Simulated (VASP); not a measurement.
A run of VASP 6.6.1:

Contents of POSCAR:

```
Te2Mo
1.0
    3.5613614659      0.0000000000      0.0000000000
   -1.7806807330      3.0842295016      0.0000000000
    0.0000000000      0.0000000000     31.5341825584
Mo Te
1 2
Direct
    0.3333333333      0.6666666667      0.2854045759
    0.6666666667      0.3333333333      0.3421377291
    0.6666666667      0.3333333333      0.2286714228
```

Contents of INCAR.step1:

```
SYSTEM = Te2Mo
ALGO = Normal
DIPOL = 0.5 0.5 0.285
EDIFF = 1E-4
ENCUT = 520
GGA = PE
IDIPOL = 3
ISMEAR = 0
LASPH = .True.
LCHARG = .False.
LDIPOL = .True.
LREAL = .False.
LWAVE = .True.
NBANDS = 20
NELM = 60
PREC = Accurate
SIGMA = 0.01
```

Contents of INCAR.step2:

```
SYSTEM = Te2Mo
ALGO = Normal
DIPOL = 0.5 0.5 0.285
EDIFF = 1E-6
ENCUT = 520
IDIPOL = 3
ISIF = 2
ISMEAR = 0
ISTART = 1
LASPH = .True.
LCHARG = .False.
LDIPOL = .True.
LMIXTAU = .True.
LREAL = .False.
LWAVE = .False.
METAGGA = R2SCAN
NBANDS = 20
NELM = 60
PREC = Accurate
SIGMA = 0.01
```

The input KPOINTS:

```
k-points
0
Gamma
  12 12 1
  0 0 0
```

Potentials or basis: VASP PAW PBE potentials, release 64 (Mo_sv, Te).

Command:

```sh
$ cat potpaw_PBE.64/Mo_sv/POTCAR potpaw_PBE.64/Te/POTCAR > POTCAR
$ cp INCAR.step1 INCAR
$ mpirun -np 1 vasp_std > vasp.out
$ cp INCAR.step2 INCAR
$ mpirun -np 1 vasp_std > vasp.out
```

Hardware: 1 thread of Intel(R) Xeon(R) Platinum 8259CL CPU @ 2.50GHz (Skylake/Cascade Lake), on a shared host.

**Question.** How long does it take, and how much memory?

**Answer.** Run time: 21 min on 1 thread of Intel(R) Xeon(R) Platinum 8259CL CPU @ 2.50GHz (Skylake/Cascade Lake), on a shared host, peak memory 0.55 GiB. Counts: k points 19.
